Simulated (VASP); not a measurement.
**Li2Rh: relaxation of shape and atoms at fixed volume with PBE**

Li2Rh:

```
Li Rh
1.0
     2.74951    0.00000    0.00000
    -1.37475    2.38114    0.00000
     0.00000    0.00000    6.94968
Li Rh
2 1
Cartesian
  0.0000 1.5874 2.0907
  1.3748 0.7937 4.8590
  0.0000 0.0000 0.0000
```

```
Program                : VASP 6.6.1
Task                   : relaxation of shape and atoms at fixed volume
Functional             : PBE
Potentials or basis    : VASP PAW PBE potentials, release 64 (Li_sv, Rh_pv)
Cutoff                 : 600 eV
k mesh                 : 18 × 18 × 8
Occupations            : gaussian, width 0.1 eV
Spin                   : no spin polarisation
Dipole correction      : no
Further INCAR settings : ALGO = Fast; EDIFF = 1e-07; IBRION = 2; EDIFFG = -0.01; NSW = 50; ISIF = 4
```

```yaml
Energy_gained_by_relaxing: 0.8 meV/atom
Ionic_steps: 5
Pressure_after_relaxing: -1.6 GPa
Band_gap_on_the_k_mesh: zero (an odd number of electrons rules out a gap without spin polarisation)
```

Stress tensor (GPa, compression positive):
```
-1.65  0.00  0.00
 0.00 -1.65  0.00
 0.00  0.00 -1.50
```

The path:
| step | energy change (eV) | largest force (eV/Å) | pressure (GPa) | volume (Å³) |
| --- | --- | --- | --- | --- |
| 1 | 0.0000 | 0.0770 | -2.23 | 45.50 |
| 2 | -0.0008 | 0.0668 | -2.07 | 45.50 |
| 3 | -0.0019 | 0.0371 | -1.74 | 45.50 |
| 4 | -0.0023 | 0.0209 | -1.68 | 45.50 |
| 5 | -0.0024 | 0.0014 | -1.60 | 45.50 |

Final structure:
```
Li Rh
1.0
     2.74344    0.00000    0.00000
    -1.37172    2.37589    0.00000
     0.00000    0.00000    6.98044
Li Rh
2 1
Direct
  0.33333 0.66667 0.29721
  0.66667 0.33333 0.70279
  0.00000 0.00000 0.00000
```

Levels at points of the mesh, in eV from the Fermi level:
| k point | band 7 | band 8 | band 9 | band 10 | band 11 | band 12 | band 13 | band 14 |
| --- | --- | --- | --- | --- | --- | --- | --- | --- |
| (0.00, 0.00, 0.00) | -3.37 | -1.83 | -1.83 | -1.46 | -1.04 | 0.14 | 0.14 | 5.97 |
| (0.50, 0.00, 0.00) | -3.29 | -1.56 | -0.50 | 0.97 | 1.26 | 2.40 | 2.81 | 4.97 |
| (0.00, 0.00, 0.50) | -2.97 | -2.85 | -1.83 | -1.83 | 0.14 | 0.14 | 0.50 | 4.48 |
| (0.50, 0.00, 0.50) | -3.28 | -1.45 | -0.50 | 0.56 | 1.26 | 2.42 | 2.91 | 5.51 |

It took 6 min on 1 thread of Intel(R) Xeon(R) 6975P-C (Granite Rapids) (shared host), peak memory 0.36 GiB.

Caveat: the cutoff is under 1.25 times the usual one of these potentials, so pressure, stress and relaxed cells hold a basis-set (Pulay) error.
